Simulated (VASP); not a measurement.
# Na16S7F (a cell with a defect) in VASP: single point with PBE

Aim: the single point of Na16S7F (a cell with a defect) with PBE.

Program: VASP 6.6.1. These are calculated values, not measurements. Logs are shortened: lines on timing, memory, paths and dates and some standing lists are left out, and cuts for length are marked.

## 1. The cell of the first run

The cell holds a defect, 24 atoms: a = 9.259 Å, b = 9.259 Å, c = 9.259 Å, α = 60.00°, β = 60.00°, γ = 60.00°.

## 2. Single point, PBE, collinear spin

INCAR reads:

```
SYSTEM = Na16S7F
ALGO     = Normal         ! electronic algorithm
EDIFF    = 1E-7           ! SCF threshold, eV
ENCUT    = 520            ! plane-wave cutoff, eV
GGA      = PE             ! functional
ISIF     = 2              ! what is computed and relaxed
ISMEAR   = -1             ! smearing method
ISPIN    = 2              ! spin polarisation
LASPH    = .True.         ! aspherical terms in the spheres
LCHARG   = .False.        ! write CHGCAR
LORBIT   = 11             ! projections on sites
LREAL    = Auto         
LWAVE    = .False.        ! write WAVECAR
MAGMOM   = 0 0 0 0 0 0 0 0 0 0 0 0 0 0 0 0 1 0 0 0 0 0 0 0 ! initial moments
NBANDS   = 102            ! bands
NELM     = 150            ! most SCF steps
PREC     = Accurate       ! precision mode
SIGMA    = 0.01           ! smearing width, eV
```

KPOINTS reads:

```
k-points
0
Gamma
  3 3 3
  0 0 0
```

POSCAR reads:

```
Na16S7F
1.0
    0.0000000000      6.5470000000      6.5470000000
    6.5470000000      0.0000000000      6.5470000000
    6.5470000000      6.5470000000      0.0000000000
Na F S
16 1 7
Direct
    0.1246119314      0.1246119314      0.1246119314
    0.1246119314      0.1246119314      0.6261642058
    0.1246119314      0.6261642058      0.1246119314
    0.1270504273      0.6243165242      0.6243165242
    0.6261642058      0.1246119314      0.1246119314
    0.6243165242      0.1270504273      0.6243165242
    0.6243165242      0.6243165242      0.1270504273
    0.6243165242      0.6243165242      0.6243165242
    0.3756834758      0.3756834758      0.3756834758
    0.3756834758      0.3756834758      0.8729495727
    0.3756834758      0.8729495727      0.3756834758
    0.3738357942      0.8753880686      0.8753880686
    0.8729495727      0.3756834758      0.3756834758
    0.8753880686      0.3738357942      0.8753880686
    0.8753880686      0.8753880686      0.3738357942
    0.8753880686      0.8753880686      0.8753880686
    0.0000000000      0.0000000000      0.0000000000
    0.0000000000      0.0000000000      0.5000000000
    0.0000000000      0.5000000000      0.0000000000
    0.0000000000      0.5000000000      0.5000000000
    0.5000000000      0.0000000000      0.0000000000
    0.5000000000      0.0000000000      0.5000000000
    0.5000000000      0.5000000000      0.0000000000
    0.5000000000      0.5000000000      0.5000000000
```

Potentials or basis: VASP PAW PBE potentials, release 64 (Na_pv, F, S).

On the command line:

```sh
> cat potpaw_PBE.64/Na_pv/POTCAR potpaw_PBE.64/F/POTCAR potpaw_PBE.64/S/POTCAR > POTCAR
> mpirun -np 1 vasp_std > vasp.out
```

OUTCAR:

```text
SYSTEM = Na16S7F
   EDIFF = 1E-7
   ENCUT = 520
   GGA = PE
   ISIF = 2
   ISMEAR = -1
   ISPIN = 2
   LASPH = .True.
   LORBIT = 11
   LREAL = Auto
   NELM = 150
   PREC = Accurate

 ion  position               nearest neighbor table
   1  0.125  0.125  0.125-
   2  0.125  0.125  0.626-
   3  0.125  0.626  0.125-
   4  0.127  0.624  0.624-
   5  0.626  0.125  0.125-
   6  0.624  0.127  0.624-
[... 16 lines left out ...]
  23  0.500  0.500  0.000-
  24  0.500  0.500  0.500-

  LATTYP: Found a face centered cubic cell.
 ALAT       =    13.0940000000

  Lattice vectors:

 A1 = (   0.0000000000,   6.5470000000,   6.5470000000)
 A2 = (   6.5470000000,   0.0000000000,   6.5470000000)
 A3 = (   6.5470000000,   6.5470000000,   0.0000000000)

Analysis of symmetry for initial positions (statically):
=====================================================================
 Subroutine PRICEL returns:
 Original cell was already a primitive cell.

 Routine SETGRP: Setting up the symmetry group for a
 face centered cubic supercell.

 Subroutine GETGRP returns: Found 48 space group operations
 (whereof 48 operations were pure point group operations)
 out of a pool of 48 trial point group operations.

The static configuration has the point symmetry O_h .

Analysis of symmetry for dynamics (positions and initial velocities):
=====================================================================
 Subroutine PRICEL returns:
 Original cell was already a primitive cell.

 Routine SETGRP: Setting up the symmetry group for a
 face centered cubic supercell.

 Subroutine GETGRP returns: Found 48 space group operations
 (whereof 48 operations were pure point group operations)
 out of a pool of 48 trial point group operations.

The dynamic configuration has the point symmetry O_h .

Analysis of structural, dynamic, and magnetic symmetry:
=====================================================================
 Subroutine PRICEL returns:
 Original cell was already a primitive cell.

 Routine SETGRP: Setting up the symmetry group for a
 face centered cubic supercell.

 Subroutine GETGRP returns: Found 48 space group operations
 (whereof 48 operations were pure point group operations)
 out of a pool of 48 trial point group operations.

The overall configuration has the point symmetry O_h .

 Subroutine INISYM returns: Found 48 space group operations
 (whereof 48 operations are pure point group operations),
 and found     1 'primitive' translations

----------------------------------------------------------------------------------------

                                     Primitive cell

  volume of cell :     561.2509

  direct lattice vectors                    reciprocal lattice vectors
     0.000000000  6.547000000  6.547000000    -0.076370857  0.076370857  0.076370857
     6.547000000  0.000000000  6.547000000     0.076370857 -0.076370857  0.076370857
     6.547000000  6.547000000  0.000000000     0.076370857  0.076370857 -0.076370857

  length of vectors
     9.258856193  9.258856193  9.258856193     0.132278204  0.132278204  0.132278204

  position of ions in fractional coordinates (direct lattice)
     0.124611931  0.124611931  0.124611931
     0.124611931  0.124611931  0.626164206
     0.124611931  0.626164206  0.124611931
     0.127050427  0.624316524  0.624316524
     0.626164206  0.124611931  0.124611931
     0.624316524  0.127050427  0.624316524
[... 16 lines left out ...]
     0.500000000  0.500000000  0.000000000
     0.500000000  0.500000000  0.500000000

  ion indices of the primitive-cell ions
   primitive index   ion index
                 1           1
                 2           2
                 3           3
                 4           4
                 5           5
                 6           6
[... 16 lines left out ...]
                23          23
                24          24

----------------------------------------------------------------------------------------

 KPOINTS: k-points

Automatic generation of k-mesh.
 Grid dimensions read from file:
 generate k-points for:    3    3    3

 Generating k-lattice:

  Cartesian coordinates                     Fractional coordinates (reciprocal lattice)
    -0.025456952  0.025456952  0.025456952     0.333333333  0.000000000  0.000000000
     0.025456952 -0.025456952  0.025456952     0.000000000  0.333333333  0.000000000
     0.025456952  0.025456952 -0.025456952     0.000000000  0.000000000  0.333333333

  Length of vectors
     0.044092735  0.044092735  0.044092735

  Shift w.r.t. Gamma in fractional coordinates (k-lattice)
     0.000000000  0.000000000  0.000000000

 Subroutine IBZKPT returns following result:
 ===========================================

 Found      4 irreducible k-points:

 Following reciprocal coordinates:
            Coordinates               Weight
  0.000000  0.000000  0.000000      1.000000
  0.333333  0.000000  0.000000      8.000000
  0.333333  0.333333  0.000000      6.000000
 -0.333333  0.333333  0.000000     12.000000
   k-points           NKPTS =      4   k-points in BZ     NKDIM =      4   number of bands    NBANDS=    102
   number of dos      NEDOS =    301   number of ions     NIONS =     24
   total plane-waves  NPLWV = 343000
   dimension x,y,z NGX =    70 NGY =   70 NGZ =   70
   dimension x,y,z NGXF=   140 NGYF=  140 NGZF=  140
   ions per type =              16   1   7
   NGX,Y,Z   is equivalent  to a cutoff of  12.57, 12.57, 12.57 a.u.
   NGXF,Y,Z  is equivalent  to a cutoff of  25.14, 25.14, 25.14 a.u.
 SYSTEM =  Na16S7F
   PREC   = accura    normal or accurate (medium, high low for compatibility)
   ISTART =      0    job   : 0-new  1-cont  2-samecut
   ICHARG =      2    charge: 1-file 2-atom 10-const
   ISPIN  =      2    spin polarized calculation?
   LNONCOLLINEAR =      F non collinear calculations
   LSORBIT =      F    spin-orbit coupling
   LASPH  =      T    aspherical Exc in radial PAW
   ENCUT  =  520.0 eV  38.22 Ry    6.18 a.u.  17.22 17.22 17.22*2*pi/ulx,y,z
   NELM   =    150;   NELMIN=  2; NELMDL= -5     # of ELM steps
   EDIFF  = 0.1E-06   stopping-criterion for ELM
   LREAL  =      T    real-space projection
   EDIFFG = 0.1E-05   stopping-criterion for IOM
   NSW    =      0    number of steps for IOM
   IBRION =     -1    ionic relax: 0-MD 1-quasi-New 2-CG
   NFREE  =      0    steps in history (QN), initial steepest desc. (CG)
   ISIF   =      2    stress and relaxation
   ISYM   =      2    0-nonsym 1-usesym 2-fastsym
   POTIM  = 0.5000    time-step for ionic-motion
   TEBEG  =    0.0;   TEEND  =   0.0 temperature during run
   PSTRESS=    0.0 pullay stress
   NELECT =     161.0000    total number of electrons
   NUPDOWN=      -1.0000    fix difference up-down
   EMIN   =  10.00;   EMAX   =-10.00  energy-range for DOS
   EFERMI =   0.00;   METHOD = LEGACY
   ISMEAR =    -1;   SIGMA  =   0.01  broadening in eV -4-tet -1-fermi 0-gaus
   EFERMI_NEDOS =   21; number of points for ismear=-14 and -15
   IALGO  =     38    algorithm
   IMIX   =      4    mixing-type and parameters
     AMIX     =   0.40;   BMIX     =  1.00
     AMIX_MAG =   1.60;   BMIX_MAG =  1.00
  volume/ion in A,a.u.               =      23.39       157.81
  Fermi-wavevector in a.u.,A,eV,Ry     =   1.079687  2.040312 15.860632  1.165724
  Thomas-Fermi vector in A             =   2.215658
   LORBIT       =     11    0 simple, 1 ext, 2 COOP (PROOUT), +10 PAW based schemes
   GGA     = PE    functional components
   LHFCALC =     F    Hartree Fock is set to
   AEXX    =    0.0000 exact exchange contribution
   IVDW    =     0    specifies the selected vdW correction
   LEPSILON=     F    determine dielectric tensor
   LRPA    =     F    only Hartree local field effects (RPA)
 spin polarized calculation
  energy-cutoff  :      520.00
  volume of cell :      561.25
 maximum number of plane-waves:     15142
 NGX is ok and might be reduce to    70
   NGX = 35   NGY = 35   NGZ = 35

 number of electron     160.9999910 magnetization       0.0962623

 Free energy of the ion-electron system (eV)
  ---------------------------------------------------
  ext. energy  EPLUGINS =         0.00000000
  ---------------------------------------------------
  free energy    TOTEN  =       -78.17237839 eV

  energy without entropy =      -78.17051645  energy(sigma->0) =      -78.17144742

 E-fermi :   2.7841     XC(G=0):  -7.7564

 val. band max:        2.7827829251   @ k =   0.3333   0.3333   0.0000
 cond. band min:       3.2213775935   @ k =  -0.3333   0.3333   0.0000
 fundamental gap:      0.4385946684
 Fermi energy:         2.7841282185

 spin component 1

 k-point     1 :       0.0000    0.0000    0.0000
  band No.  band energies     occupation
      1     -22.5410      1.00000
      2     -22.5133      1.00000
      3     -22.5133      1.00000
      4     -22.5133      1.00000
      5     -22.5008      1.00000
      6     -22.5008      1.00000
[... 369 lines left out ...]
     91       6.2451      0.00000
     92       6.2811      0.00000
 Fermi energy:         2.7841282185

 spin component 2

 k-point     1 :       0.0000    0.0000    0.0000
  band No.  band energies     occupation
      1     -22.5394      1.00000
      2     -22.5119      1.00000
      3     -22.5119      1.00000
      4     -22.5119      1.00000
      5     -22.4995      1.00000
      6     -22.4994      1.00000
[... 369 lines left out ...]
     91       6.2516      0.00000
     92       6.2916      0.00000
 [bands above 92 left out]

------------------------ aborting loop because EDIFF is reached ----------------------------------------

  FORCE on cell =-STRESS in cart. coord.  units (eV):
  Direction    XX          YY          ZZ          XY          YZ          ZX
  --------------------------------------------------------------------------------------
  -------------------------------------------------------------------------------------
  Total        0.6112837      0.6112837      0.6112837      0.0000000      0.0000000      0.0000000
  in kB        1.7450038      1.7450038      1.7450038      0.0000000      0.0000000      0.0000000
  external PRESSURE =       1.7450038 kB  Pullay stress =       0.0000000 kB

 VOLUME and BASIS-vectors are now :
 -----------------------------------------------------------------------------
  energy-cutoff  :      520.00
  volume of cell :      561.25
      direct lattice vectors                 reciprocal lattice vectors
     0.000000000  6.547000000  6.547000000    -0.076370857  0.076370857  0.076370857
     6.547000000  0.000000000  6.547000000     0.076370857 -0.076370857  0.076370857
     6.547000000  6.547000000  0.000000000     0.076370857  0.076370857 -0.076370857

 POSITION                                       TOTAL-FORCE (eV/Angst)
 -----------------------------------------------------------------------------------
      1.63167      1.63167      1.63167         0.006949      0.006949      0.006949
      4.91533      4.91533      1.63167        -0.006949     -0.006949      0.006949
      4.91533      1.63167      4.91533        -0.006949      0.006949     -0.006949
      8.17480      4.91920      4.91920         0.010183     -0.010183     -0.010183
      1.63167      4.91533      4.91533         0.006949     -0.006949     -0.006949
      4.91920      8.17480      4.91920        -0.010183      0.010183     -0.010183
[... 16 lines left out ...]
      3.27350      3.27350      6.54700         0.000000     -0.000000      0.000000
      6.54700      6.54700      6.54700         0.000000     -0.000000      0.000000
 -----------------------------------------------------------------------------------
    total drift:                               -0.000000     -0.000000     -0.000000

  FREE ENERGIE OF THE ION-ELECTRON SYSTEM (eV)
  ---------------------------------------------------
  free  energy   TOTEN  =       -78.1723783858 eV

  energy  without entropy=      -78.1705164517  energy(sigma->0) =      -78.17144742

 total charge

# of ion       s       p       d       tot
------------------------------------------
    1        0.071   5.980   0.000   6.051
    2        0.071   5.980   0.000   6.051
    3        0.071   5.980   0.000   6.051
    4        0.068   5.987   0.000   6.055
    5        0.071   5.980   0.000   6.051
    6        0.068   5.987   0.000   6.055
[... 16 lines left out ...]
   23        1.319   2.418   0.000   3.737
   24        1.315   2.432   0.000   3.747
--------------------------------------------------
tot         12.076 116.961   0.000 129.037

 magnetization (x)

# of ion       s       p       d       tot
------------------------------------------
    1        0.001   0.000   0.000   0.001
    2        0.001   0.000   0.000   0.001
    3        0.001   0.000   0.000   0.001
    4        0.000   0.000   0.000   0.000
    5        0.001   0.000   0.000   0.001
    6        0.000   0.000   0.000   0.000
[... 16 lines left out ...]
   23        0.001   0.001   0.000   0.001
   24        0.000   0.001   0.000   0.001
--------------------------------------------------
tot          0.015   0.007   0.000   0.023
```

It took 28 min on 1 thread of Intel Xeon Platinum 8259CL at 2.50GHz (Skylake/Cascade Lake), shared host; peak memory 1.1 GiB.

What came out:

```yaml
Free_energy: -78.1724 eV
Pressure: 0.2 GPa
Largest_force: 0.018 eV/Å
Net_moment: 0.10 μB per cell
Valence_electrons_inside_the_program's_atomic_spheres: Na 6.05; F 6.02; S 3.74, 3.75 (each value once)
```

Forces in eV/Å, atoms in the order of the input:
```
Na   0.007  0.007  0.007
Na  -0.007 -0.007  0.007
Na  -0.007  0.007 -0.007
Na   0.010 -0.010 -0.010
Na   0.007 -0.007 -0.007
Na  -0.010  0.010 -0.010
Na  -0.010 -0.010  0.010
Na   0.010  0.010  0.010
Na  -0.010 -0.010 -0.010
Na   0.010  0.010 -0.010
Na   0.010 -0.010  0.010
Na  -0.007  0.007  0.007
Na  -0.010  0.010  0.010
Na   0.007 -0.007  0.007
Na   0.007  0.007 -0.007
Na  -0.007 -0.007 -0.007
F    0.000  0.000  0.000
S    0.000  0.000  0.000
S    0.000  0.000  0.000
S    0.000  0.000  0.000
S    0.000  0.000  0.000
S    0.000  0.000  0.000
S    0.000  0.000  0.000
S    0.000  0.000  0.000
```

Levels at points of the mesh, in eV from the Fermi level:
Spin up:
| k point | band 78 | band 79 | band 80 | band 81 | band 82 | band 83 | band 84 | band 85 |
| --- | --- | --- | --- | --- | --- | --- | --- | --- |
| (0.00, 0.00, 0.00) | -2.78 | -2.78 | -2.78 | -0.89 | 0.84 | 0.96 | 0.96 | 1.48 |
Spin down:
| k point | band 78 | band 79 | band 80 | band 81 | band 82 | band 83 | band 84 | band 85 |
| --- | --- | --- | --- | --- | --- | --- | --- | --- |
| (0.00, 0.00, 0.00) | -2.78 | -2.78 | -2.78 | -0.86 | 0.85 | 0.99 | 0.99 | 1.49 |
